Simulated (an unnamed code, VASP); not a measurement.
**One calculation of CsPbCl3, two programs**

```
Cs Pb Cl
1.0
     6.29172    0.00000    0.00000
     0.00000    6.29172    0.00000
     0.00000    0.00000    4.44824
Cs Pb Cl
1 1 3
Cartesian
  0.0000 0.0000 0.0000
  3.1459 3.1459 2.2241
  0.0000 3.1459 2.2241
  3.1459 0.0000 2.2241
  3.1459 3.1459 0.0000
```

Alike in both runs: task single point; functional PBEsol; k mesh 6 × 6 × 6; occupations gaussian, width 0.05 eV; no spin polarisation.

|  | VASP | unnamed code |
| --- | --- | --- |
| version | VASP 6.6.1 | unnamed code |
| potentials or method | VASP PAW PBE potentials, release 64 (Cs_sv, Pb_d, Cl) | scalar-relativistic, plane waves, PAW |
| plane-wave cutoff (eV) | 520 | 420 |
| valence electrons in the cell | 44 | 44 |

The unnamed code gave:

```
gap on the k mesh at the Fermi level (eV)                     : none
pressure (GPa)                                                : 7.4
traceless stress, the component that is largest in VASP (GPa) : 21.75
```

Problem. Which values does VASP return?

Solution. gap on the k mesh at the Fermi level (eV): none; pressure (GPa): 7.3; traceless stress, the component that is largest in VASP (GPa): 21.64.

VASP's potentials were made for PBE, not for PBEsol. A gap of «none» marks a metal or a gap that the smearing closes. With one functional, cell and mesh, what is left measures potentials, basis and numerics.

Spin-orbit coupling is off throughout.

Cost of the runs:

- unnamed code: 17 s of wall time on 1 thread of an Arm Neoverse V1, started by `dft run input.yaml --threads 1 --pin off --max-ram 2560MiB --backend cpu --events-out ev --progress --plain --runs-dir out`.

Each time is that of a single run on a shared host, so it is rough. A time includes anything else that the run computed. The unnamed code was a development build.
